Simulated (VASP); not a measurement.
Input of a VASP 6.6.1 run:

Contents of POSCAR:

```
Mg2CdS3
1.0
    5.8485955222     -2.6398556941     -0.8545823259
    5.8485955222      2.6398556941     -0.8545823259
   -0.6539849739      0.0000000000      3.6750134161
Mg Cd S
2 1 3
Direct
    0.6662045327      0.6662045327      0.6662473956
    0.3337954673      0.3337954673      0.3337526044
    0.0000000000      0.0000000000      0.0000000000
    0.8260380964      0.8260380964      0.3260069290
    0.5000000000      0.5000000000      0.0000000000
    0.1739619036      0.1739619036      0.6739930710
```

INCAR.step1

```
PREC = Accurate ; ENCUT = 520
ISMEAR = -1 ; SIGMA = 0.03
LREAL = F ; LASPH = T
NELM = 100 ; NBANDS = 26
GGA = PE ; ALGO = Normal
EDIFF = 1E-4 ; LWAVE = T
LCHARG = F
```

INCAR.step2

```
PREC = Accurate ; ENCUT = 520
EDIFF = 1E-6 ; ISMEAR = -1
SIGMA = 0.03 ; LREAL = F
LASPH = T ; NELM = 100
ALGO = Normal ; ISIF = 2
LWAVE = F ; LCHARG = F
METAGGA = R2SCAN ; LMIXTAU = T
LUSE_VDW = T ; IVDW_NL = 2
BPARAM = 11.95 ; CPARAM = 0.0093
NBANDS = 26 ; ISTART = 1
```

File KPOINTS:

```
regular mesh
0
Gamma
  6 6 6
```

Potentials or basis: VASP PAW PBE potentials, release 64 (Mg, Cd, S).

Run with:

```console
$ cat potpaw_PBE.64/Mg/POTCAR potpaw_PBE.64/Cd/POTCAR potpaw_PBE.64/S/POTCAR > POTCAR
$ cp INCAR.step1 INCAR
$ mpirun -np 1 vasp_std > vasp.out
$ cp INCAR.step2 INCAR
$ mpirun -np 1 vasp_std > vasp.out
```

Question: Estimate the largest force.

Answer: 0.061 eV/Å.

Question: Predict the band gap on the k mesh.

Answer: 2.02 eV (least direct gap 2.13 eV).

Forces in eV/Å, atoms in the order of the input:
```
Mg   0.006  0.000  0.001
Mg  -0.006  0.000 -0.001
Cd   0.000  0.000  0.000
S   -0.061  0.000 -0.010
S    0.000  0.000  0.000
S    0.061  0.000  0.010
```

Caveat: the PAW data sets were made with another functional, which shifts forces and pressure a little. A k mesh can miss the band edges.

The VASP run behind this (6 atoms in its input) took 12 min (wall time) on one MPI rank of Intel Xeon 8259CL. The host was shared, so the time is rough.
